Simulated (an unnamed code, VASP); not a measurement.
One calculation of TaAs, two programs

```xyz
4
Lattice="-1.7314 1.7314 5.8681 1.7314 -1.7314 5.8681 1.7314 1.7314 -5.8681" Properties=species:S:1:pos:R:3 pbc="T T T"
Ta    1.7314    0.0000    5.8701
Ta    0.0000    0.0000    8.8041
As    1.7314    0.0000    0.9674
As    0.0000    0.0000    3.9015
```

Alike in both runs: functional PBE; k mesh 16 × 16 × 16; occupations gaussian, width 0.05 eV; collinear spin.

The unnamed code relaxed the structure, and its values are those at the end. VASP's run is a single point on that final structure, the one shown.

|  | VASP | unnamed code |
| --- | --- | --- |
| version | VASP 6.6.1 | unnamed code |
| potentials or method | VASP PAW PBE potentials, release 64 (Ta_pv, As) | scalar-relativistic, plane waves, PAW |
| plane-wave cutoff (eV) | 500 | 420 |
| valence electrons in the cell | 32 | 56 |

The unnamed code gave:

* gap on the k mesh at the Fermi level (eV): none
* pressure (GPa): 0.0
* net moment per atom (μB): 0.00

Question: What did VASP give for the same quantities?

Answer: gap on the k mesh at the Fermi level (eV): none; pressure (GPa): 0.4; net moment per atom (μB): 0.00.

A gap of «none» marks a metal or a gap that the smearing closes. VASP's potentials hold 32 valence electrons a cell and the unnamed code's 56, so a difference there can come from the potentials and not from the codes. The unnamed code's warnings: seeded moment not kept.

Neither program's run includes spin-orbit coupling.

Time and hardware:

- unnamed code: 9.9 min of wall time on 2 threads of an Intel Xeon at 2.7 GHz, started by `dft run input.yaml --threads 2 --pin off --max-ram 5120MiB --backend cpu --events-out ev --progress --plain --runs-dir out`.

Each time is that of a single run on a host shared with other jobs, which can slow it. The unnamed code's time covers its whole relaxation, of 5 steps. The unnamed code was a development build.
